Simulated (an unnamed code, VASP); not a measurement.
Pt: VASP beside the unnamed code

```xyz
5
Lattice="2.8073 0.0000 0.0000 -1.4036 2.4312 0.0000 0.0000 0.0000 24.1686" Properties=species:S:1:pos:R:3 pbc="T T T"
Pt    1.4036    0.8104    7.5000
Pt    0.0000    1.6208    9.7921
Pt    0.0000    0.0000   12.0843
Pt    1.4036    0.8104   14.3764
Pt    0.0000    1.6208   16.6686
```

Alike in both runs: task single point; functional PBE; k mesh 12 × 12 × 1; occupations gaussian, width 0.1 eV; no spin polarisation.

|  | VASP | unnamed code |
| --- | --- | --- |
| version | VASP 6.6.1 | unnamed code |
| potentials or method | VASP PAW PBE potentials, release 64 (Pt_sv_GW) | scalar-relativistic, plane waves, PAW |
| plane-wave cutoff (eV) | 430 | 420 |
| valence electrons in the cell | 90 | 90 |

The unnamed code gave:

```
gap on the k mesh at the Fermi level (eV) : none
rms of the force components (eV/Å)        : 2.961
```

Task: Which values does VASP return?

Result: gap on the k mesh at the Fermi level (eV): none; rms of the force components (eV/Å): 0.103.

Atom by atom the forces differ by 2.989 eV/Å (rms over components). A gap of «none» marks a metal or a gap that the smearing closes. One of these differences is far larger than is usual between the two programs; its cause wasn't traced. The unnamed code's warnings: net force over tolerance, vacuum below fermi, vacuum density over bound.

Spin-orbit coupling is off throughout.

How long it took:

- unnamed code: 111 s of wall time on 1 thread of an Intel Xeon Platinum 8259CL (Skylake/Cascade Lake), started by `dft run input.yaml --threads 1 --pin off --max-ram 2560MiB --backend cpu --events-out ev --progress --plain --runs-dir out`.

Each run was timed once on a host shared with other jobs, which can slow it. A time includes anything else that the run computed. The unnamed code was a development build. These times show the scale of the cost.
